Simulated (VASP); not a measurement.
A run of VASP 6.6.1:

File INCAR:

```
SYSTEM = AlZn36H9C3O36
ALGO = Normal
EDIFF = 1E-6
ENCUT = 520
GGA = RE
GGA_COMPAT = .FALSE.
ISIF = 2
ISMEAR = 0
IVDW = 12
LASPH = .TRUE.
LCHARG = .FALSE.
LREAL = Auto
LWAVE = .FALSE.
NBANDS = 384
NCORE = 4
NELM = 120
NELMDL = -8
PREC = Accurate
SIGMA = 0.03
```

KPOINTS

```
k-points
0
G
  1 1 1
  0 0 0
```

File POSCAR:

```
AlZn36H9C3O36
1.0
    9.7500000000      0.0000000000      0.0000000000
    0.0000000000     10.4140000000      0.0000000000
    0.0000000000      0.0000000000     22.0673593120
Zn O C H Al
36 36 3 9 1
Direct
    0.1666666700      0.0000000000      0.1132895000
    0.0000000000      0.2500000000      0.1558045100
    0.0003741800      0.0019664500      0.2425642400
    0.1664160200      0.2546283100      0.2826549800
    0.1646890500      0.0014624600      0.3715745800
    0.0009212200      0.2706148500      0.3990762100
    0.1666666700      0.5000000000      0.1132895000
    0.0000000000      0.7500000000      0.1558045100
    0.0002683300      0.5036692500      0.2427539300
    0.1705386100      0.7529545100      0.2846292000
    0.1669871500      0.5056773700      0.3741068500
    0.0014232900      0.7672184300      0.3973663900
    0.5000000000      0.0000000000      0.1132895000
    0.3333333300      0.2500000000      0.1558045100
    0.3332742500      0.0039391900      0.2417355400
    0.5001711300      0.2545303200      0.2826745000
    0.5016396900      0.0011853800      0.3715220400
    0.3332932100      0.2734275300      0.3989048500
    0.5000000000      0.5000000000      0.1132895000
    0.3333333300      0.7500000000      0.1558045100
    0.3333832800      0.5025183800      0.2426457400
    0.4963738700      0.7528719700      0.2844031300
    0.4996593300      0.5055762800      0.3742272400
    0.3339451600      0.7489710500      0.4209675900
    0.8333333300      0.0000000000      0.1132895000
    0.6666666700      0.2500000000      0.1558045100
    0.6662479500      0.0020051500      0.2425405100
    0.8333126500      0.2536403000      0.2824220800
    0.8331563900      0.0023767700      0.3732276800
    0.6655149200      0.2703558900      0.3991147000
    0.8333333300      0.5000000000      0.1132895000
    0.6666666700      0.7500000000      0.1558045100
    0.6663530400      0.5035498000      0.2427851600
    0.8333913700      0.7532202200      0.2817927600
    0.8332485900      0.5008026300      0.3741737600
    0.6653435600      0.7672640400      0.3973254200
    0.1666666700      0.1885000000      0.1132895000
    0.0000000000      0.4385000000      0.1558045100
    0.0003284600      0.1917043200      0.2430597000
    0.1667545700      0.4443203900      0.2851002700
    0.1678340500      0.1919412900      0.3705221700
    0.0009973100      0.4470168700      0.4129505200
    0.1666666700      0.6885000000      0.1132895000
    0.0000000000      0.9385000000      0.1558045100
    0.0023909400      0.6932427100      0.2435525700
    0.1682472700      0.9436930200      0.2843814200
    0.1736163800      0.6965229700      0.3718563100
   -0.0002005400      0.9440014100      0.4104729900
    0.5000000000      0.1885000000      0.1132895000
    0.3333333300      0.4385000000      0.1558045100
    0.3332820700      0.1931246700      0.2430425200
    0.4998910100      0.4441717100      0.2851222800
    0.4986091700      0.1917021300      0.3705443600
    0.3332119800      0.4488639900      0.4141133000
    0.5000000000      0.6885000000      0.1132895000
    0.3333333300      0.9385000000      0.1558045100
    0.3332827400      0.6915680500      0.2423039900
    0.4983648800      0.9436656200      0.2843274500
    0.4937793100      0.6961688900      0.3713707300
    0.3330803000      0.9511363800      0.4150785000
    0.8333333300      0.1885000000      0.1132895000
    0.6666666700      0.4385000000      0.1558045100
    0.6662915800      0.1917204800      0.2430635800
    0.8333599000      0.4434997000      0.2843616300
    0.8332831600      0.1929944100      0.3706059500
    0.6656933100      0.4467378200      0.4129621500
    0.8333333300      0.6885000000      0.1132895000
    0.6666666700      0.9385000000      0.1558045100
    0.6645921500      0.6931165000      0.2434453700
    0.8332741100      0.9432743000      0.2838676200
    0.8334344100      0.6909394400      0.3697292000
    0.6665348300      0.9440396200      0.4105812800
    0.3472980200      0.7319626100      0.5139511500
    0.5040964800      1.0141267900      0.5340132400
    0.1614316500      1.0122659800      0.5332089500
    0.4524653000      0.7280303000      0.5315473000
    0.2794170700      0.7689285400      0.5500315400
    0.3128796400      0.6313467500      0.5094517500
    0.5979992600      0.9789265400      0.5121805400
    0.5056729400      0.1199237600      0.5307641500
    0.5093512200      0.9917266900      0.5827142100
    0.1554021500      0.1173294400      0.5268835600
    0.1589537200      0.9964883300      0.5825520100
    0.0677694900      0.9717527900      0.5133331000
    0.3337697300      0.9487334200      0.4976984000
```

Potentials or basis: VASP PAW PBE potentials, release 64 (Zn, O, C, H, Al).

Run with:

```sh
$ cat potpaw_PBE.64/Zn/POTCAR potpaw_PBE.64/O/POTCAR potpaw_PBE.64/C/POTCAR potpaw_PBE.64/H/POTCAR potpaw_PBE.64/Al/POTCAR > POTCAR
$ mpirun -np 4 vasp_gam > vasp.out
```

Hardware: 4 MPI ranks on AMD EPYC 7R43 64-Core Processor (Zen 3) (shared host).

**Question.** Estimate the wall time of this run.

**Answer.** Run time: 38 min on 4 MPI ranks on AMD EPYC 7R43 64-Core Processor (Zen 3), on a shared host, peak memory 0.62 GiB a rank. Counts: scf iterations 39, k points 1.
